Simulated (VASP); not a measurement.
Write the native input for VASP 6.6.1 that does the following.

| Property | Result |
| --- | --- |
| Task | relaxation of cell and atoms |
| Functional | PBE |
| Potentials or basis | VASP PAW PBE potentials, release 64 (Pt, Sb) |
| Cutoff | 500 eV |
| k mesh | 6 × 6 × 6 |
| Occupations | methfessel-paxton, width 0.0709 eV |
| Spin | no spin polarisation |
| Dipole correction | no |
| Further INCAR settings | ALGO = Normal; EDIFF = 1e-07; IBRION = 2; EDIFFG = -0.01; NSW = 60; ISIF = 3 |

The structure of SbPt lies in POSCAR:

```
SbPt
1.0
    0.0000000000      2.8185200000      2.8185200000
    2.8185200000      0.0000000000      2.8185200000
    2.8185200000      2.8185200000      0.0000000000
Pt Sb
1 1
Direct
    0.0000000000      0.0000000000      0.0000000000
    0.5000000000      0.5000000000      0.5000000000
```

These files were run (other wordings do the same):

INCAR

```
SYSTEM = SbPt
PREC = Accurate
ENCUT = 500
EDIFF = 1E-7
ISMEAR = 1
SIGMA = 0.0709
LREAL = .False.
LASPH = .True.
NELM = 120
ALGO = Normal
ISIF = 3
LWAVE = .False.
LCHARG = .False.
GGA = PE
IBRION = 2
NSW = 60
EDIFFG = -0.01
GGA_COMPAT = .False.
NELMIN = 4
```

KPOINTS

```
Automatic mesh
0
Gamma
  6 6 6
  0 0 0
```

Potentials or basis: VASP PAW PBE potentials, release 64 (Pt, Sb).

Launch:

```sh
$ cat potpaw_PBE.64/Pt/POTCAR potpaw_PBE.64/Sb/POTCAR > POTCAR
$ mpirun -np 1 vasp_std > vasp.out
```

It gave:

- Relaxed volume: 21.25 Å³/atom
- Relaxed cell: a = 3.917 Å, b = 3.917 Å, c = 3.917 Å, α = 60.00°, β = 60.00°, γ = 60.00°
- Space group after relaxing (to 0.1 Å): Fm-3m (No. 225)
- Energy gained by relaxing: 20.9 meV/atom
- Ionic steps: 4
- Pressure after relaxing: 0.0 GPa
- Band gap on the k mesh: zero (an odd number of electrons rules out a gap without spin polarisation)

Caveat: spin-orbit coupling is left out, which moves the levels of the heavy elements.

Wall time 39 s on 1 thread of Intel(R) Xeon(R) Platinum 8259CL CPU @ 2.50GHz (Skylake/Cascade Lake) (shared host), peak memory 0.18 GiB.
